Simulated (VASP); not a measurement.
# CsBr in VASP: notebook

CsBr is run at these levels: PBEsol; tasks: single point.

Program: VASP 6.6.1. These are calculated values, not measurements. Logs are shortened: lines on timing, memory, paths and dates and some standing lists are left out, and cuts for length are marked.

**1. The cell of the first run**

It takes space group R3m (No. 160, trigonal). The conventional cell has a = 5.997 Å, b = 5.997 Å, c = 7.344 Å, α = 90.00°, β = 90.00°, γ = 120.00°. Within 4.8 Å of Cs (site symmetry 3m) lie 8 Br at 3.65 to 3.69 Å and 6 Cs at 4.24 Å. Br (site symmetry 3m) has 8 Cs at 3.65 to 3.69 Å and 6 Br at 4.24 Å within 4.8 Å.

**2. Single point, PBEsol, non-collinear spin, zero start, spin-orbit coupling (-0.01, -0.01] A)**

File INCAR:

```
SYSTEM = CsBr
ALGO     = Normal         ! electronic algorithm
EDIFF    = 1E-6           ! SCF threshold, eV
ENCUT    = 500            ! plane-wave cutoff, eV
GGA      = PS             ! functional
GGA_COMPAT= .False.      
ISIF     = 2              ! what is computed and relaxed
ISMEAR   = 0              ! smearing method
LASPH    = .True.         ! aspherical terms in the spheres
LCHARG   = .False.        ! write CHGCAR
LORBIT   = 11             ! projections on sites
LORBMOM  = .True.       
LREAL    = .False.        ! projectors in reciprocal space
LSORBIT  = .True.         ! spin-orbit coupling
LWAVE    = .False.        ! write WAVECAR
MAGMOM   = 0 0 0 0 0 0    ! initial moments
NBANDS   = 28             ! bands
NELM     = 200            ! most SCF steps
PREC     = Accurate       ! precision mode
SIGMA    = 0.01           ! smearing width, eV
```

File KPOINTS:

```
k-points
0
Gamma
  6 6 6
  0 0 0
```

File POSCAR:

```
CsBr
1.0
    4.2401720674      0.0000000000      0.0000000000
    0.0000000000      4.2401720674      0.0000000000
    0.0000000000      0.0000000000      4.2401720674
Cs Br
1 1
Direct
   -0.0023583949     -0.0023583949     -0.0023583949
    0.5000000000      0.5000000000      0.5000000000
```

Potentials or basis: VASP PAW PBE potentials, release 64 (Cs_sv, Br).

On the command line:

```sh
> cat potpaw_PBE.64/Cs_sv/POTCAR potpaw_PBE.64/Br/POTCAR > POTCAR
> mpirun -np 1 vasp_ncl > vasp.out
```

OUTCAR:

```text
SYSTEM = CsBr
   EDIFF = 1E-6
   ENCUT = 500
   GGA = PS
   ISIF = 2
   ISMEAR = 0
   LASPH = .True.
   LORBIT = 11
   LREAL = .False.
   LSORBIT = .True.
   NELM = 200
   PREC = Accurate

 ion  position               nearest neighbor table
   1  0.998  0.998  0.998-
   2  0.500  0.500  0.500-

  LATTYP: Found a simple cubic cell.
 ALAT       =     4.2401720674

  Lattice vectors:

 A1 = (   4.2401720674,   0.0000000000,   0.0000000000)
 A2 = (   0.0000000000,   4.2401720674,   0.0000000000)
 A3 = (   0.0000000000,   0.0000000000,   4.2401720674)

Analysis of symmetry for initial positions (statically):
=====================================================================
 Subroutine PRICEL returns:
 Original cell was already a primitive cell.

 Routine SETGRP: Setting up the symmetry group for a
 simple cubic supercell.

 Subroutine GETGRP returns: Found  6 space group operations
 (whereof  6 operations were pure point group operations)
 out of a pool of 48 trial point group operations.

The static configuration has the point symmetry C_3v.

Analysis of symmetry for dynamics (positions and initial velocities):
=====================================================================
 Subroutine PRICEL returns:
 Original cell was already a primitive cell.

 Routine SETGRP: Setting up the symmetry group for a
 simple cubic supercell.

 Subroutine GETGRP returns: Found  6 space group operations
 (whereof  6 operations were pure point group operations)
 out of a pool of 48 trial point group operations.

The dynamic configuration has the point symmetry C_3v.

Analysis of structural, dynamic, and magnetic symmetry:
=====================================================================
 Subroutine PRICEL returns:
 Original cell was already a primitive cell.

 Routine SETGRP: Setting up the symmetry group for a
 simple cubic supercell.

 Subroutine GETGRP returns: Found  6 space group operations
 (whereof  6 operations were pure point group operations)
 out of a pool of 48 trial point group operations.

The overall configuration has the point symmetry C_3v.

 Subroutine INISYM returns: Found  6 space group operations
 (whereof  6 operations are pure point group operations),
 and found     1 'primitive' translations

----------------------------------------------------------------------------------------

                                     Primitive cell

  volume of cell :      76.2343

  direct lattice vectors                    reciprocal lattice vectors
     4.240172067  0.000000000  0.000000000     0.235839486  0.000000000  0.000000000
     0.000000000  4.240172067  0.000000000     0.000000000  0.235839486  0.000000000
     0.000000000  0.000000000  4.240172067     0.000000000  0.000000000  0.235839486

  length of vectors
     4.240172067  4.240172067  4.240172067     0.235839486  0.235839486  0.235839486

  position of ions in fractional coordinates (direct lattice)
     0.997641605  0.997641605  0.997641605
     0.500000000  0.500000000  0.500000000

  ion indices of the primitive-cell ions
   primitive index   ion index
                 1           1
                 2           2

----------------------------------------------------------------------------------------

 KPOINTS: k-points

Automatic generation of k-mesh.
 Grid dimensions read from file:
 generate k-points for:    6    6    6

 Generating k-lattice:

  Cartesian coordinates                     Fractional coordinates (reciprocal lattice)
     0.039306581  0.000000000  0.000000000     0.166666667  0.000000000  0.000000000
     0.000000000  0.039306581  0.000000000     0.000000000  0.166666667  0.000000000
     0.000000000  0.000000000  0.039306581     0.000000000  0.000000000  0.166666667

  Length of vectors
     0.039306581  0.039306581  0.039306581

[... 93 lines left out ...]

 number of electron      15.9999997 magnetization       0.0000000      0.0000000     -0.0000000

 number of electron      15.9999997 magnetization      -0.0000000     -0.0000000      0.0000000

 Free energy of the ion-electron system (eV)
  ---------------------------------------------------
  ext. energy  EPLUGINS =         0.00000000
  ---------------------------------------------------
  free energy    TOTEN  =        -6.53727121 eV

  energy without entropy =       -6.53727121  energy(sigma->0) =       -6.53727121

 E-fermi :   0.0491     XC(G=0):  -8.4280

 val. band max:       -0.0540492657   @ k =   0.0000   0.0000   0.0000
 cond. band min:       4.1991676303   @ k =   0.0000   0.0000   0.0000
 fundamental gap:      4.2532168960
 Fermi energy:         0.0491359164

 k-point     1 :       0.0000    0.0000    0.0000
  band No.  band energies     occupation
      1     -19.9565      1.00000
      2     -19.9565      1.00000
      3     -12.6738      1.00000
      4     -12.6738      1.00000
      5      -7.5957      1.00000
      6      -7.5957      1.00000
[... 733 lines left out ...]
     27       8.8061      0.00000
     28       8.8097      0.00000

 [... further k-points ...]

------------------------ aborting loop because EDIFF is reached ----------------------------------------

  FORCE on cell =-STRESS in cart. coord.  units (eV):
  Direction    XX          YY          ZZ          XY          YZ          ZX
  --------------------------------------------------------------------------------------
  -------------------------------------------------------------------------------------
  Total        0.0342512      0.0342512      0.0342512      0.0004821      0.0004821      0.0004821
  in kB        0.7198399      0.7198399      0.7198399      0.0101314      0.0101314      0.0101314
  external PRESSURE =       0.7198399 kB  Pullay stress =       0.0000000 kB

 VOLUME and BASIS-vectors are now :
 -----------------------------------------------------------------------------
  energy-cutoff  :      500.00
  volume of cell :       76.23
      direct lattice vectors                 reciprocal lattice vectors
     4.240172067  0.000000000  0.000000000     0.235839486  0.000000000  0.000000000
     0.000000000  4.240172067  0.000000000     0.000000000  0.235839486  0.000000000
     0.000000000  0.000000000  4.240172067     0.000000000  0.000000000  0.235839486

 POSITION                                       TOTAL-FORCE (eV/Angst)
 -----------------------------------------------------------------------------------
      4.23017      4.23017      4.23017         0.008924      0.008924      0.008924
      2.12009      2.12009      2.12009        -0.008924     -0.008924     -0.008924
 -----------------------------------------------------------------------------------
    total drift:                               -0.000130     -0.000130     -0.000130

  FREE ENERGIE OF THE ION-ELECTRON SYSTEM (eV)
  ---------------------------------------------------
  free  energy   TOTEN  =        -6.5372712141 eV

  energy  without entropy=       -6.5372712141  energy(sigma->0) =       -6.53727121

 orbital moment (x)

 # of ion     p       d       tot
 ----------------------------------------
  1        -0.000  -0.000  -0.000
  2         0.000  -0.000   0.000
 ----------------------------------------
            0.000  -0.000   0.000

 orbital moment (y)

 # of ion     p       d       tot
 ----------------------------------------
  1         0.000   0.000   0.000
  2         0.000   0.000   0.000
 ----------------------------------------
            0.000   0.000   0.000

 orbital moment (z)

 # of ion     p       d       tot
 ----------------------------------------
  1         0.000  -0.000  -0.000
  2         0.000   0.000   0.000
 ----------------------------------------
            0.000  -0.000  -0.000

 Spin-Orbit-Coupling matrix elements

 Ion:    1  E_soc:     -0.3287145
 l=   1
     0.0000000    -0.0547348    -0.0547348
    -0.0547348     0.0000000    -0.0547348
    -0.0547348    -0.0547348     0.0000000
 l=   2
     0.0000000    -0.0000171     0.0000000    -0.0000171    -0.0000339
    -0.0000171     0.0000000    -0.0000254    -0.0000171    -0.0000085
     0.0000000    -0.0000254     0.0000000    -0.0000254     0.0000000
    -0.0000171    -0.0000171    -0.0000254     0.0000000    -0.0000085
    -0.0000339    -0.0000085     0.0000000    -0.0000085     0.0000000
 l=   3
     0.0000000     0.0000000     0.0000000     0.0000000     0.0000000     0.0000000     0.0000000
     0.0000000     0.0000000     0.0000000     0.0000000     0.0000000     0.0000000     0.0000000
     0.0000000     0.0000000     0.0000000     0.0000000     0.0000000     0.0000000     0.0000000
     0.0000000     0.0000000     0.0000000     0.0000000     0.0000000     0.0000000     0.0000000
     0.0000000     0.0000000     0.0000000     0.0000000     0.0000000     0.0000000     0.0000000
     0.0000000     0.0000000     0.0000000     0.0000000     0.0000000     0.0000000     0.0000000
     0.0000000     0.0000000     0.0000000     0.0000000     0.0000000     0.0000000     0.0000000

 Ion:    2  E_soc:     -0.0532181
 l=   1
     0.0000000    -0.0088686    -0.0088686
    -0.0088686     0.0000000    -0.0088686
    -0.0088686    -0.0088686     0.0000000
 l=   2
     0.0000000    -0.0000004     0.0000000    -0.0000004    -0.0000007
    -0.0000004     0.0000000    -0.0000005    -0.0000004    -0.0000002
     0.0000000    -0.0000005     0.0000000    -0.0000005     0.0000000
    -0.0000004    -0.0000004    -0.0000005     0.0000000    -0.0000002
    -0.0000007    -0.0000002     0.0000000    -0.0000002     0.0000000
 l=   3
     0.0000000     0.0000000     0.0000000     0.0000000     0.0000000     0.0000000     0.0000000
     0.0000000     0.0000000     0.0000000     0.0000000     0.0000000     0.0000000     0.0000000
     0.0000000     0.0000000     0.0000000     0.0000000     0.0000000     0.0000000     0.0000000
     0.0000000     0.0000000     0.0000000     0.0000000     0.0000000     0.0000000     0.0000000
     0.0000000     0.0000000     0.0000000     0.0000000     0.0000000     0.0000000     0.0000000
     0.0000000     0.0000000     0.0000000     0.0000000     0.0000000     0.0000000     0.0000000
     0.0000000     0.0000000     0.0000000     0.0000000     0.0000000     0.0000000     0.0000000

 total charge

# of ion       s       p       d       tot
------------------------------------------
    1        1.847   4.687   0.035   6.569
    2        1.595   3.264   0.002   4.861
--------------------------------------------------
tot          3.442   7.951   0.037  11.430

 magnetization (x)

# of ion       s       p       d       tot
------------------------------------------
    1        0.000  -0.000   0.000  -0.000
    2        0.000   0.000   0.000   0.000
--------------------------------------------------
tot          0.000  -0.000   0.000  -0.000

 magnetization (y)

# of ion       s       p       d       tot
------------------------------------------
    1        0.000   0.000   0.000   0.000
    2       -0.000  -0.000   0.000  -0.000
--------------------------------------------------
tot          0.000  -0.000   0.000  -0.000

 magnetization (z)

# of ion       s       p       d       tot
------------------------------------------
    1        0.000   0.000   0.000   0.000
    2        0.000   0.000   0.000   0.000
--------------------------------------------------
tot          0.000   0.000   0.000   0.000
```

Wall time 3.6 min (1 thread of Oxide Virtual Turin-like, shared host); peak memory 0.37 GiB.

Results:

```
Free energy                                           : -6.5373 eV
Pressure                                              : 0.1 GPa
Largest force                                         : 0.015 eV/Å
Net moment                                            : 0.00 μB per cell
Valence electrons inside the program's atomic spheres : Cs 6.57; Br 4.86
```

Forces in eV/Å, atoms in the order of the input:
```
Cs   0.009  0.009  0.009
Br  -0.009 -0.009 -0.009
```

Moments on the atoms (μB; x, y, z):
```
Cs  0.00 0.00 0.00
Br  0.00 0.00 0.00
```

Caveat: the cell differs from its parent crystal (-0.01, -0.01] A); the PAW data sets were made with another functional, which shifts forces and pressure a little.

**3. Single point, PBEsol, non-collinear spin, zero start, spin-orbit coupling (z stretched by -0.5 %, x and y held)**

File INCAR:

```
SYSTEM = CsBr
PREC = Accurate ; ENCUT = 500
EDIFF = 1E-6 ; ISMEAR = 0
SIGMA = 0.01 ; LREAL = .FALSE.
LASPH = .TRUE. ; NELM = 200
ALGO = Normal ; ISIF = 2
LWAVE = .FALSE. ; LCHARG = .TRUE.
LNONCOLLINEAR = .TRUE. ; MAGMOM = 0 0 0 0 0 0
LORBIT = 11 ; LSORBIT = .TRUE.
GGA_COMPAT = .FALSE. ; LORBMOM = .TRUE.
GGA = PS ; LVHAR = .TRUE.
NBANDS = 28
```

File KPOINTS:

```
Automatic mesh
0
G
  6 6 6
  0 0 0
```

File POSCAR:

```
CsBr
1.0
    4.2401720674      0.0000000000      0.0000000000
    0.0000000000      4.2401720674      0.0000000000
    0.0000000000      0.0000000000      4.2189712071
Cs Br
1 1
Direct
    0.0000000000      0.0000000000      0.0000000000
    0.5000000000      0.5000000000      0.5000000000
```

Potentials or basis: VASP PAW PBE potentials, release 64 (Cs_sv, Br).

On the command line:

```sh
> cat potpaw_PBE.64/Cs_sv/POTCAR potpaw_PBE.64/Br/POTCAR > POTCAR
> mpirun -np 1 vasp_ncl > vasp.out
```

Run time: 2 min. Hardware: 1 thread of Oxide Virtual Turin-like, shared host; peak memory 0.33 GiB.

It converged, with:

```yaml
Free_energy: -6.5370 eV
Pressure: 0.2 GPa
Net_moment: 0.00 μB per cell
Valence_electrons_inside_the_program's_atomic_spheres: Cs 6.57; Br 4.86
```

Stress tensor (GPa, compression positive):
```
0.11 0.00 0.00
0.00 0.11 0.00
0.00 0.00 0.23
```

Moments on the atoms (μB; x, y, z):
```
Cs  0.00 0.00 0.00
Br  0.00 0.00 0.00
```

Caveat: the cell differs from its parent crystal (z stretched by -0.5 %, x and y held); the PAW data sets were made with another functional, which shifts forces and pressure a little.
